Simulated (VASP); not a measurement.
**HPt12: single point with PBE**

HPt12, a slab with vacuum:

```
CELL_PARAMETERS angstrom
5.61433 0.00000 0.00000
0.00000 5.61433 0.00000
0.00000 0.00000 19.35139
ATOMIC_POSITIONS crystal
Pt 0.25000 0.25000 0.20670
Pt 0.25000 0.75000 0.20670
Pt 0.75000 0.25000 0.20670
Pt 0.75000 0.75000 0.20670
Pt 0.00000 0.00000 0.30625
Pt 0.00000 0.50000 0.30625
Pt 0.50000 0.00000 0.30625
Pt 0.50000 0.50000 0.30625
Pt 0.25000 0.25000 0.40573
Pt 0.25000 0.75000 0.40573
Pt 0.75000 0.25000 0.40573
Pt 0.75000 0.75000 0.40573
H 0.50000 0.50000 0.43704
```

```
Program                : VASP 6.6.1
Task                   : single point
Functional             : PBE
Potentials or basis    : VASP PAW PBE potentials, release 64 (Pt, H)
Cutoff                 : 520 eV
k mesh                 : 5 × 5 × 1
Occupations            : gaussian, width 0.1 eV
Spin                   : no spin polarisation
Dipole correction      : yes
Further INCAR settings : ALGO = Normal; EDIFF = 1e-06; NBANDS = 72
```

The largest force is 0.621 eV/Å and the band gap on the k mesh is zero (an odd number of electrons rules out a gap without spin polarisation).

Forces in eV/Å, atoms in the order of the input:
```
Pt  -0.016 -0.016 -0.017
Pt  -0.016  0.016 -0.017
Pt   0.016 -0.016 -0.017
Pt   0.016  0.016 -0.017
Pt   0.000  0.000  0.305
Pt   0.000  0.000 -0.266
Pt   0.000  0.000 -0.266
Pt   0.000  0.000 -0.621
Pt   0.027  0.027  0.230
Pt   0.027 -0.027  0.230
Pt  -0.027  0.027  0.230
Pt  -0.027 -0.027  0.230
H    0.000  0.000 -0.004
```

Levels at points of the mesh, in eV from the Fermi level:
```tsv
k point	band 57	band 58	band 59	band 60	band 61	band 62	band 63	band 64
(0.00, 0.00, 0.00)	0.02	0.04	0.05	0.11	0.11	0.35	0.73	0.75
```

Wall time 23 min on 1 thread of Intel Xeon 8259CL, with other jobs on the host, peak memory 0.61 GiB.

Caveat: spin-orbit coupling is left out, which moves the levels of the heavy elements.
